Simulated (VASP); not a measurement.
Wanted: the native input for a VASP 6.6.1 run.

| Quantity | Value |
| --- | --- |
| Task | single point |
| Functional | PBE |
| Potentials or basis | VASP PAW PBE potentials, release 64 (Zr_sv, Si) |
| Cutoff | 520 eV |
| k mesh | 8 × 8 × 8 |
| Occupations | gaussian, width 0.1 eV |
| Spin | no spin polarisation |
| Dipole correction | no |
| Further INCAR settings | ALGO = Normal; EDIFF = 1e-06; NBANDS = 29 |

The structure of ZrSi2 lies in POSCAR:

```
ZrSi2
1.0
    1.8484447837     -7.3987992336      0.0000000000
    1.8484447837      7.3987992336      0.0000000000
    0.0000000000      0.0000000000      3.6856167151
Zr Si
2 4
Direct
    0.8946621656      0.1053378344      0.2500000000
    0.1053378344      0.8946621656      0.7500000000
    0.5530041851      0.4469958149      0.2500000000
    0.4469958149      0.5530041851      0.7500000000
    0.2500035528      0.7499964472      0.2500000000
    0.7499964472      0.2500035528      0.7500000000
```

The input as run:

INCAR

```
PREC = Accurate
ENCUT = 520
EDIFF = 1E-6
ISMEAR = 0
SIGMA = 0.1
LREAL = F
LASPH = T
NELM = 100
ALGO = Normal
ISIF = 2
LWAVE = F
LCHARG = T
GGA = PE
LELF = T
LVHAR = T
NBANDS = 29
```

KPOINTS

```
regular mesh
0
Gamma
  8 8 8
```

Potentials or basis: VASP PAW PBE potentials, release 64 (Zr_sv, Si).

The run is started by

```bash
$ cat potpaw_PBE.64/Zr_sv/POTCAR potpaw_PBE.64/Si/POTCAR > POTCAR
$ mpirun -np 1 vasp_std > vasp.out
```

It gave:

```yaml
Pressure: 0.0 GPa
Largest_force: 0.010 eV/Å
Band_gap_on_the_k_mesh: zero (bands 20 and 21 overlap by 0.81 eV)
```

It took 7.5 min on 1 thread of AMD EPYC 7R13 Processor (Zen 3), with other jobs on the host, peak memory 0.43 GiB.
